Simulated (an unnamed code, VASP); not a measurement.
## GaSb in VASP and in the unnamed code

```
CELL_PARAMETERS angstrom
0.00000 2.99849 3.16296
3.16296 0.00000 3.16296
3.16296 2.99849 0.00000
ATOMIC_POSITIONS crystal
Ga 0.00000 0.00000 0.00000
Sb 0.75000 0.75000 0.75000
```

Alike in both runs: task single point; functional PBE; k mesh 14 × 14 × 14; occupations gaussian, width 0.15 eV; no spin polarisation.

|  | VASP | unnamed code |
| --- | --- | --- |
| version | VASP 6.6.1 | unnamed code |
| potentials or method | VASP PAW PBE potentials, release 64 (Ga_d, Sb) | scalar-relativistic, plane waves, PAW |
| plane-wave cutoff (eV) | 520 | 420 |
| valence electrons in the cell | 18 | 28 |

```tsv
	VASP	unnamed code	unnamed code less VASP
gap on the k mesh at the Fermi level (eV)	0.17	0.17	0.000
least direct gap on the mesh (eV)	0.27	0.27	0.000
pressure (GPa)	0.0	0.0	-0.06
traceless stress, the component that is largest in VASP (GPa)	1.33	1.34	+0.004
```

VASP's potentials hold 18 valence electrons a cell and the unnamed code's 28, so a difference there can come from the potentials and not from the codes.

Spin-orbit coupling is off throughout.

Cost of the runs:

- unnamed code: 9.6 s of wall time on 1 thread of an Intel Xeon 6975P-C (Granite Rapids), started by `dft run input.yaml --threads 1 --pin off --max-ram 2048MiB --backend cpu --events-out ev --progress --plain --runs-dir out`.

Each time is that of a single run on a host shared with other jobs, which can slow it. A time includes anything else that the run computed. The unnamed code was a development build.
